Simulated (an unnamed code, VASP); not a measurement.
One calculation of P, two programs

```xyz
4
Lattice="3.0216 0.0000 0.0000 0.0000 32.0848 0.0000 0.0000 0.0000 4.6144" Properties=species:S:1:pos:R:3 pbc="T T T"
P     0.0000   31.1122    2.6884
P     0.0000    0.9726    1.9260
P     1.5108    0.9726    0.3812
P     1.5108   31.1122    4.2331
```

Change from the starting cell: strain -0.080 along x and y, +0.040 along z, atoms carried along.

Alike in both runs: task single point; functional PBEsol; k mesh 8 × 1 × 6; occupations gaussian, width 0.05 eV; no spin polarisation.

|  | VASP | unnamed code |
| --- | --- | --- |
| version | VASP 6.6.1 | unnamed code |
| potentials or method | VASP PAW PBE potentials, release 64 (P) | scalar-relativistic, plane waves, PAW |
| plane-wave cutoff (eV) | 520 | 420 |
| valence electrons in the cell | 20 | 20 |

```tsv
	VASP	unnamed code	unnamed code less VASP
gap on the k mesh at the Fermi level (eV)	0.87	0.84	-0.031
least direct gap on the mesh (eV)	1.01	0.98	-0.035
rms of the force components (eV/Å)	1.110	1.127	+0.0167
```

VASP's potentials were made for PBE, not for PBEsol. Atom by atom the forces differ by 0.019 eV/Å (rms over components).

Run times:

- unnamed code: 5 s of wall time on 2 threads of an AMD EPYC 7R43 (Zen 3), started by `dft run input.yaml --threads 2 --pin off --max-ram 5120MiB --backend cpu --events-out ev --progress --plain --runs-dir out`.

Each time is that of a single run on a host shared with other jobs, which can slow it. A run may also have computed things that aren't shown. The unnamed code was a development build.
